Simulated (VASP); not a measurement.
A run of VASP 6.6.1:

File INCAR:

```
SYSTEM = AlCo
ALGO = Fast
EDIFF = 1E-7
EDIFFG = -0.015
ENCUT = 600
GGA = PE
IBRION = 2
ISIF = 3
ISMEAR = 0
LASPH = .TRUE.
LCHARG = .FALSE.
LREAL = .FALSE.
LWAVE = .FALSE.
NELM = 60
NSW = 100
PREC = Accurate
SIGMA = 0.1
```

Contents of KPOINTS:

```
k-points
0
G
  8 4 4
  0 0 0
```

File POSCAR:

```
AlCo
1.0
    2.8409009855      0.0199648579     -0.0426787123
    0.0399297157      5.6647977645      0.0280166133
   -0.0853574246      0.0280166133      5.6488501773
Al Co
4 4
Direct
    0.5151551733      0.2514729471      0.2438002211
    0.4996924411      0.2408975622      0.7458309721
    0.4956575932      0.7575098919      0.2495442696
    0.5043384503      0.7396280004      0.7446600824
   -0.0371045522      0.5000505174      0.4926510591
    0.9852769257      0.5180025819      0.9986640687
    0.0018110593      0.9956082684      0.5080186444
    0.0351729093     -0.0031697693      0.0168306826
```

Potentials or basis: VASP PAW PBE potentials, release 64 (Al, Co).

Run with:

```bash
$ cat potpaw_PBE.64/Al/POTCAR potpaw_PBE.64/Co/POTCAR > POTCAR
$ mpirun -np 1 vasp_std > vasp.out
```

Hardware: 1 thread of Intel(R) Xeon(R) Platinum 8375C CPU @ 2.90GHz (Ice Lake) (shared host).

How long does it take, and how much memory?

Run time: 36 min on 1 thread of Intel(R) Xeon(R) Platinum 8375C CPU @ 2.90GHz (Ice Lake), on a shared host, peak memory 0.35 GiB. Counts: scf iterations 143, k points 68, ion steps 11.
